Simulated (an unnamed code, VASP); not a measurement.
# Si2Ni in VASP and in the unnamed code

```xyz
6
Lattice="5.5636 0.0000 0.0000 0.0000 5.6234 0.0000 0.0000 0.0000 2.6302" Properties=species:S:1:pos:R:3 pbc="T T T"
Si    0.9892    2.1329    0.0000
Si    4.5744    3.4904    0.0000
Si    3.7709    0.6788    1.3151
Si    1.7926    4.9446    1.3151
Ni    0.0000    0.0000    0.0000
Ni    2.7818    2.8117    1.3151
```

Alike in both runs: functional PBE; k mesh 8 × 8 × 14; occupations gaussian, width 0.1 eV; no spin polarisation.

The unnamed code relaxed the structure, and its values are those at the end. VASP's run is a single point on that final structure, the one shown.

|  | VASP | unnamed code |
| --- | --- | --- |
| version | VASP 6.6.1 | unnamed code |
| potentials or method | VASP PAW PBE potentials, release 64 (Si, Ni) | scalar-relativistic, plane waves, PAW |
| plane-wave cutoff (eV) | 520 | 420 |
| valence electrons in the cell | 36 | 52 |

|  | VASP | unnamed code | unnamed code less VASP |
| --- | --- | --- | --- |
| gap on the k mesh at the Fermi level (eV) | none | none | - |
| pressure (GPa) | 0.0 | 0.0 | +0.01 |

A gap of «none» marks a metal or a gap that the smearing closes. VASP's potentials hold 36 valence electrons a cell and the unnamed code's 52, so a difference there can come from the potentials and not from the codes.

How long it took:

|  | VASP | unnamed code |
| --- | --- | --- |
| wall time | not given | 125 s |
| run on | 1 core | 1 thread |
| processor | Intel Xeon 6975P-C (Granite Rapids) | Arm Neoverse V1 |
| launch command | `mpirun -np 1 vasp_std > vasp.out` | `dft run input.yaml --threads 1 --pin off --max-ram 2560MiB --backend cpu --events-out ev --progress --plain --runs-dir out` |

Each run was timed once on a shared host, so it is rough. The unnamed code's time covers its whole relaxation, of 4 steps. The unnamed code was a development build. These times show the scale of the cost.
